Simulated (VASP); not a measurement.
Wanted: the native input for a VASP 6.6.1 run.

- Task: single point
- Functional: r2SCAN
- Potentials or basis: VASP PAW PBE potentials, release 64 (Mg, O)
- Cutoff: 660 eV
- k mesh: 6 × 6 × 2
- Occupations: gaussian, width 0.01 eV
- Spin: no spin polarisation
- Dipole correction: no
- Further INCAR settings: ALGO = Normal; EDIFF = 1e-06; NBANDS = 16

MgO:

```
CELL_PARAMETERS angstrom
3.28822 0.00000 0.00000
-1.64411 2.84768 0.00000
0.00000 0.00000 5.03437
ATOMIC_POSITIONS crystal
Mg 0.33333 0.66667 0.99016
Mg 0.66667 0.33333 0.49016
O 0.33333 0.66667 0.38484
O 0.66667 0.33333 0.88484
```

The input as run:

POSCAR

```
MgO
1.0
    3.2882172536      0.0000000000      0.0000000000
   -1.6441086268      2.8476796748      0.0000000000
    0.0000000000      0.0000000000      5.0343661375
Mg O
2 2
Direct
    0.3333333333      0.6666666667     -0.0098385294
    0.6666666667      0.3333333333      0.4901614706
    0.3333333333      0.6666666667      0.3848385294
    0.6666666667      0.3333333333      0.8848385294
```

INCAR.step1

```
SYSTEM = MgO
ALGO = Normal ; EDIFF = 1E-5
ENCUT = 660 ; GGA = PE
GGA_COMPAT = .FALSE. ; ISMEAR = 0
LASPH = .TRUE. ; LCHARG = .FALSE.
LREAL = .FALSE. ; LWAVE = .TRUE.
NBANDS = 16 ; NELM = 120
PREC = Accurate ; SIGMA = 0.01
```

INCAR.step2

```
SYSTEM = MgO
ALGO = Normal ; EDIFF = 1E-6
ENCUT = 660 ; GGA_COMPAT = .FALSE.
ISIF = 2 ; ISMEAR = 0
ISTART = 1 ; LASPH = .TRUE.
LCHARG = .FALSE. ; LMIXTAU = .TRUE.
LREAL = .FALSE. ; LWAVE = .FALSE.
METAGGA = R2SCAN ; NBANDS = 16
NELM = 120 ; PREC = Accurate
SIGMA = 0.01
```

KPOINTS

```
k-points
0
G
  6 6 2
  0 0 0
```

Potentials or basis: VASP PAW PBE potentials, release 64 (Mg, O).

The run is started by

```console
$ cat potpaw_PBE.64/Mg/POTCAR potpaw_PBE.64/O/POTCAR > POTCAR
$ cp INCAR.step1 INCAR
$ mpirun -np 1 vasp_std > vasp.out
$ cp INCAR.step2 INCAR
$ mpirun -np 1 vasp_std > vasp.out
```

Results of the run:

The pressure is -0.8 GPa, the largest force is 0.005 eV/Å and the band gap on the k mesh is 4.21 eV.

Caveat: the k points lie up to 0.62 Å⁻¹ apart; the PAW data sets were made with another functional, which shifts forces and pressure a little.

Wall time 110 s on 1 thread of Intel Xeon 8259CL, on a shared host, peak memory 0.19 GiB.
